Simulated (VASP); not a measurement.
A run of VASP 6.6.1:

Contents of INCAR:

```
SYSTEM = CuF2
PREC = Accurate
ENCUT = 520
EDIFF = 1E-6
ISMEAR = 0
SIGMA = 0.1
LREAL = .False.
LASPH = .True.
NELM = 60
ALGO = Normal
ISIF = 2
LWAVE = .False.
LCHARG = .False.
GGA = PS
IVDW = 13
NBANDS = 20
```

KPOINTS

```
regular mesh
0
Gamma
  11 11 11
  0 0 0
```

The input POSCAR:

```
CuF2
1.0
   -1.8538734481      1.8538734481      5.9268822833
    1.8538734481     -1.8538734481      5.9268822833
    1.8538734481      1.8538734481     -5.9268822833
Cu F
1 2
Direct
    0.0000000000      0.0000000000      0.0000000000
    0.5000000000      0.0000000000      0.5000000000
    0.0000000000      0.5000000000      0.5000000000
```

Potentials or basis: VASP PAW PBE potentials, release 64 (Cu, F).

The run is started by

```sh
$ cat potpaw_PBE.64/Cu/POTCAR potpaw_PBE.64/F/POTCAR > POTCAR
$ mpirun -np 1 vasp_std > vasp.out
```

Hardware: 1 thread of Oxide Virtual Turin-like Processor (shared host).

Task: How long does it take, and how much memory?

Result: Wall time 6.8 min on 1 thread of Oxide Virtual Turin-like Processor, on a shared host, peak memory 0.4 GiB. Counts: scf iterations 16, k points 126.
